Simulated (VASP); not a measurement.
Crystal: TbO2.

```xyz
3
Lattice="0.0000 2.6100 2.6100 2.6100 0.0000 2.6100 2.6100 2.6100 0.0000" Properties=species:S:1:pos:R:3 pbc="T T T"
Tb    0.0000    0.0000    0.0000
O     1.3050    1.3050    1.3050
O     3.9150    3.9150    3.9150
```

Base run:

* Program: VASP 6.6.1
* Functional: PBEsol
* Potentials or basis: VASP PAW PBE potentials, release 64 (Tb, O)
* Cutoff: 600 eV
* k mesh: 6 × 6 × 6
* Occupations: gaussian, width 0.05 eV
* Spin: collinear spin, ferromagnetic start
* Starting moments: [7.16, 0.47, 0.47] μB
* Fixed moment: 7.7 μB
* Hubbard terms: Tb f U = 7.0 eV

Its results: pressure 5.9 GPa; site moments Tb +6.65; O +0.33 μB.

Question: The run is repeated on the same cell with these changes: fixed moment from 7.7 μB to 3.5 μB; moments at the start from [7.16, 0.47, 0.47] to [3.5, 0.0, 0.0]. What comes out?

Answer: Pressure 23.8 GPa; site moments Tb +2.33; O +0.48 μB.

Caveats: the magnetic or orbital state may not be the lowest; the cell stands under pressure; the PAW data sets were made with another functional, which shifts forces and pressure a little; the total moment is fixed, so each spin has its own Fermi level and the state may be an excited one.

Cost: of two timed runs behind this (PBEsol+U single point; inputs of 3 atoms), the shorter took 2.7 min of wall time and the longer 7.1 min, on one MPI rank of Intel Xeon (Emerald Rapids) or Intel Xeon 8481C. Launch command: `mpirun -np 1 vasp_std > vasp.out`. The hosts were shared, so the times are rough.
